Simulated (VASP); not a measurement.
# CaO (Fm-3m) in VASP: further runs, part 2 of 2

VASP 6.6.1.

**4. Single point, PBE**

Input file INCAR:

```
PREC     = Accurate       # precision mode
ENCUT    = 600            # plane-wave cutoff, eV
EDIFF    = 1E-6           # SCF threshold, eV
ISMEAR   = 0              # smearing method
SIGMA    = 0.02           # smearing width, eV
LREAL    = F              # projectors in reciprocal space
LASPH    = T              # aspherical terms in the spheres
NELM     = 120            # most SCF steps
ALGO     = Normal         # electronic algorithm
ISIF     = 2              # what is computed and relaxed
LWAVE    = F              # write WAVECAR
LCHARG   = F              # write CHGCAR
GGA      = PE             # functional
NBANDS   = 24             # bands
GGA_COMPAT= F
```

Input file KPOINTS:

```
Automatic mesh
0
Gamma
  8 8 6
```

Input file POSCAR:

```
CaO
1.0
    3.4158420874      0.0000000000      0.0000000000
    0.0000000000      3.4158420874      0.0000000000
    0.0000000000      0.0000000000      4.8307302270
Ca O
2 2
Direct
    0.0000000000      0.0000000000      0.0000000000
    0.5000000000      0.5000000000      0.5000000000
    0.5000000000      0.5000000000      0.0000000000
    0.0000000000      0.0000000000      0.5000000000
```

Potentials or basis: VASP PAW PBE potentials, release 64 (Ca_sv, O).

The run is started by

```bash
cat potpaw_PBE.64/Ca_sv/POTCAR potpaw_PBE.64/O/POTCAR > POTCAR
mpirun -np 1 vasp_std > vasp.out
```

OUTCAR:

```text
PREC = Accurate
   ENCUT = 600
   EDIFF = 1E-6
   ISMEAR = 0
   LREAL = F
   LASPH = T
   NELM = 120
   ISIF = 2
   GGA = PE

 ion  position               nearest neighbor table
   1  0.000  0.000  0.000-   3 2.42   3 2.42   3 2.42   3 2.42   4 2.42   4 2.42
   2  0.500  0.500  0.500-   4 2.42   4 2.42   4 2.42   4 2.42   3 2.42   3 2.42
   3  0.500  0.500  0.000-   1 2.42   1 2.42   1 2.42   1 2.42   2 2.42   2 2.42
   4  0.000  0.000  0.500-   2 2.42   2 2.42   2 2.42   2 2.42   1 2.42   1 2.42

  LATTYP: Found a simple tetragonal cell.
 ALAT       =     3.4158420874
 C/A-ratio  =     1.4142135682

  Lattice vectors:

 A1 = (   3.4158420874,   0.0000000000,   0.0000000000)
 A2 = (   0.0000000000,   3.4158420874,   0.0000000000)
 A3 = (   0.0000000000,   0.0000000000,   4.8307302270)

Analysis of symmetry for initial positions (statically):
=====================================================================
 Subroutine PRICEL returns following result:

  LATTYP: Found a face centered cubic cell.
 ALAT       =     4.8307302170

  Lattice vectors:

 A1 = (  -1.7079210437,  -1.7079210437,  -2.4153651135)
 A2 = (   1.7079210437,  -1.7079210437,  -2.4153651135)
 A3 = (   0.0000000000,  -3.4158420874,   0.0000000000)

   2 primitive cells build up your supercell.

 Routine SETGRP: Setting up the symmetry group for a
 simple tetragonal supercell.

 Subroutine GETGRP returns: Found 16 space group operations
 (whereof 16 operations were pure point group operations)
 out of a pool of 16 trial point group operations.

The static configuration has the point symmetry D_4h.

Analysis of symmetry for dynamics (positions and initial velocities):
=====================================================================
 Subroutine PRICEL returns following result:

  LATTYP: Found a face centered cubic cell.
 ALAT       =     4.8307302170

  Lattice vectors:

 A1 = (  -1.7079210437,  -1.7079210437,  -2.4153651135)
 A2 = (   1.7079210437,  -1.7079210437,  -2.4153651135)
 A3 = (   0.0000000000,  -3.4158420874,   0.0000000000)

   2 primitive cells build up your supercell.

 Routine SETGRP: Setting up the symmetry group for a
 simple tetragonal supercell.

 Subroutine GETGRP returns: Found 16 space group operations
 (whereof 16 operations were pure point group operations)
 out of a pool of 16 trial point group operations.

The dynamic configuration has the point symmetry D_4h.

 Subroutine INISYM returns: Found 16 space group operations
 (whereof 16 operations are pure point group operations),
 and found     2 'primitive' translations

----------------------------------------------------------------------------------------

                                     Primitive cell

  volume of cell :      28.1824

  direct lattice vectors                    reciprocal lattice vectors
    -1.707921044 -1.707921044 -2.415365114    -0.292753580  0.000000000 -0.207008041
     1.707921044 -1.707921044 -2.415365114     0.292753580  0.000000000 -0.207008041
     0.000000000 -3.415842087  0.000000000     0.000000000 -0.292753580  0.207008041

  length of vectors
     3.415842094  3.415842094  3.415842087     0.358548445  0.358548445  0.358548445

[... 31 lines left out ...]
 ===========================================

 Found     60 irreducible k-points:

 Following reciprocal coordinates:
            Coordinates               Weight
  0.000000  0.000000  0.000000      1.000000
  0.125000  0.000000  0.000000      4.000000
  0.250000  0.000000  0.000000      4.000000
  0.375000  0.000000  0.000000      4.000000
  0.500000  0.000000  0.000000      2.000000
  0.125000  0.125000  0.000000      4.000000
[... 16 lines left out ...]
  0.375000  0.125000  0.166667     16.000000
  0.500000  0.125000  0.166667      8.000000
 [... further k-points ...]
   k-points           NKPTS =     60   k-points in BZ     NKDIM =     60   number of bands    NBANDS=     24
   number of dos      NEDOS =    301   number of ions     NIONS =      4
   total plane-waves  NPLWV =  31360
   dimension x,y,z NGX =    28 NGY =   28 NGZ =   40
   dimension x,y,z NGXF=    56 NGYF=   56 NGZF=   80
   ions per type =               2   2
   NGX,Y,Z   is equivalent  to a cutoff of  13.63, 13.63, 13.77 a.u.
   NGXF,Y,Z  is equivalent  to a cutoff of  27.25, 27.25, 27.53 a.u.
 SYSTEM =  unknown system
   PREC   = accura    normal or accurate (medium, high low for compatibility)
   ISTART =      0    job   : 0-new  1-cont  2-samecut
   ICHARG =      2    charge: 1-file 2-atom 10-const
   ISPIN  =      1    spin polarized calculation?
   LNONCOLLINEAR =      F non collinear calculations
   LSORBIT =      F    spin-orbit coupling
   LASPH  =      T    aspherical Exc in radial PAW
   ENCUT  =  600.0 eV  44.10 Ry    6.64 a.u.   6.82  6.82  9.65*2*pi/ulx,y,z
   NELM   =    120;   NELMIN=  2; NELMDL= -5     # of ELM steps
   EDIFF  = 0.1E-05   stopping-criterion for ELM
   LREAL  =      F    real-space projection
   EDIFFG = 0.1E-04   stopping-criterion for IOM
   NSW    =      0    number of steps for IOM
   IBRION =     -1    ionic relax: 0-MD 1-quasi-New 2-CG
   NFREE  =      0    steps in history (QN), initial steepest desc. (CG)
   ISIF   =      2    stress and relaxation
   ISYM   =      2    0-nonsym 1-usesym 2-fastsym
   POTIM  = 0.5000    time-step for ionic-motion
   TEBEG  =    0.0;   TEEND  =   0.0 temperature during run
   PSTRESS=    0.0 pullay stress
   NELECT =      32.0000    total number of electrons
   NUPDOWN=      -1.0000    fix difference up-down
   EMIN   =  10.00;   EMAX   =-10.00  energy-range for DOS
   EFERMI =   0.00;   METHOD = LEGACY
   ISMEAR =     0;   SIGMA  =   0.02  broadening in eV -4-tet -1-fermi 0-gaus
   EFERMI_NEDOS =   21; number of points for ismear=-14 and -15
   IALGO  =     38    algorithm
   IMIX   =      4    mixing-type and parameters
     AMIX     =   0.40;   BMIX     =  1.00
     AMIX_MAG =   1.60;   BMIX_MAG =  1.00
  volume/ion in A,a.u.               =      14.09        95.09
  Fermi-wavevector in a.u.,A,eV,Ry     =   1.355570  2.561656 25.001668  1.837571
  Thomas-Fermi vector in A             =   2.482647
   LORBIT       =      0    0 simple, 1 ext, 2 COOP (PROOUT), +10 PAW based schemes
   GGA     = PE    functional components
   LHFCALC =     F    Hartree Fock is set to
   AEXX    =    0.0000 exact exchange contribution
   IVDW    =     0    specifies the selected vdW correction
   LEPSILON=     F    determine dielectric tensor
   LRPA    =     F    only Hartree local field effects (RPA)
 non-spin polarized calculation
 Gauss-broadening in eV      SIGMA  =   0.02
  energy-cutoff  :      600.00
  volume of cell :       56.36
 maximum number of plane-waves:      1920
 NGX is ok and might be reduce to    28

 number of electron      31.9999989 magnetization

 Free energy of the ion-electron system (eV)
  ---------------------------------------------------
  ext. energy  EPLUGINS =         0.00000000
  ---------------------------------------------------
  free energy    TOTEN  =       -25.61519729 eV

  energy without entropy =      -25.61519729  energy(sigma->0) =      -25.61519729

 E-fermi :   2.3639     XC(G=0): -10.4019

 val. band max:        2.2628099938   @ k =   0.0000   0.0000   0.0000
 cond. band min:       5.9036530892   @ k =   0.0000   0.0000   0.0000
 fundamental gap:      3.6408430953
 Fermi energy:         2.3639010780

 k-point     1 :       0.0000    0.0000    0.0000
  band No.  band energies     occupation
      1     -35.4349      2.00000
      2     -35.3101      2.00000
      3     -16.7808      2.00000
      4     -16.4261      2.00000
      5     -16.4261      2.00000
      6     -16.2097      2.00000
[... 637 lines left out ...]
     23      10.8187      0.00000
     24      10.8187      0.00000

 [... further k-points ...]

------------------------ aborting loop because EDIFF is reached ----------------------------------------

  FORCE on cell =-STRESS in cart. coord.  units (eV):
  Direction    XX          YY          ZZ          XY          YZ          ZX
  --------------------------------------------------------------------------------------
  -------------------------------------------------------------------------------------
  Total        0.1619095      0.1619095      0.1614391      0.0000000      0.0000000      0.0000000
  in kB        4.6022954      4.6022954      4.5889248      0.0000000      0.0000000      0.0000000
  external PRESSURE =       4.5978385 kB  Pullay stress =       0.0000000 kB

 VOLUME and BASIS-vectors are now :
 -----------------------------------------------------------------------------
  energy-cutoff  :      600.00
  volume of cell :       56.36
      direct lattice vectors                 reciprocal lattice vectors
     3.415842087  0.000000000  0.000000000     0.292753580  0.000000000  0.000000000
     0.000000000  3.415842087  0.000000000     0.000000000  0.292753580  0.000000000
     0.000000000  0.000000000  4.830730227     0.000000000  0.000000000  0.207008041

 POSITION                                       TOTAL-FORCE (eV/Angst)
 -----------------------------------------------------------------------------------
      0.00000      0.00000      0.00000        -0.000000     -0.000000      0.000000
      1.70792      1.70792      2.41537         0.000000      0.000000     -0.000000
      1.70792      1.70792      0.00000        -0.000000      0.000000      0.000000
      0.00000      0.00000      2.41537        -0.000000     -0.000000      0.000000
 -----------------------------------------------------------------------------------
    total drift:                                0.000000      0.000000      0.000000

  FREE ENERGIE OF THE ION-ELECTRON SYSTEM (eV)
  ---------------------------------------------------
  free  energy   TOTEN  =       -25.6151972921 eV

  energy  without entropy=      -25.6151972921  energy(sigma->0) =      -25.61519729
```

It took 96 s on 1 thread of Intel Xeon 8481C, shared host; peak memory 0.23 GiB.

What came out:

| Quantity | Value |
| --- | --- |
| Free energy | -25.6152 eV |
| Pressure | 0.5 GPa |
| Band gap on the k mesh | 3.64 eV |

A k mesh can miss the band edges.
